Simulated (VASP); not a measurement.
The system is NaI.

```
Na I
1.0
     4.04054    0.00000    0.00000
     0.00000    4.04054    0.00000
     0.00000    0.00000    4.04054
Na I
1 1
Direct
  0.00000 0.00000 0.00000
  0.50000 0.50000 0.50000
```

Base run:

```yaml
Program: VASP 6.6.1
Functional: r2SCAN
Potentials_or_basis: VASP PAW PBE potentials, release 64 (Na_pv, I)
Cutoff: 550 eV
k_mesh: 4 × 4 × 4
Occupations: gaussian, width 0.01 eV
Spin: no spin polarisation
```

Its results: band gap on the k mesh 3.06 eV (least direct gap 3.35 eV); pressure 0.1 GPa.

After a change of settings the same cell gave: band gap on the k mesh 2.29 eV (least direct gap 2.78 eV); pressure 0.5 GPa. Which change was it?
A. functional from r2SCAN to PBEsol; cutoff from 550 eV to 500 eV; k mesh from 4 × 4 × 4 to 2 × 2 × 2
B. functional from r2SCAN to PBE; cutoff from 550 eV to 500 eV
C. functional from r2SCAN to LDA; potentials or basis from VASP PAW PBE potentials, release 64 (Na_pv, I) to VASP PAW LDA potentials, release 64 (Na_pv, I); cutoff from 550 eV to 500 eV

B.

Caveats: spin-orbit coupling is left out, which moves the levels of the heavy elements; the PAW data sets were made with another functional, which shifts forces and pressure a little (at least some runs).

Wall time of the runs with 2 atoms in the input: PBEsol single point, 2.6 s; LDA single point, 3.2 s; PBE single point, 3.8 s; r2SCAN single point, 19 s. They ran on one MPI rank of AMD EPYC 9R45 (Zen 5). Launch command: `mpirun -np 1 vasp_std > vasp.out`. The times give a sense of scale, and aren't a controlled comparison. The hosts were shared, so the times are rough.
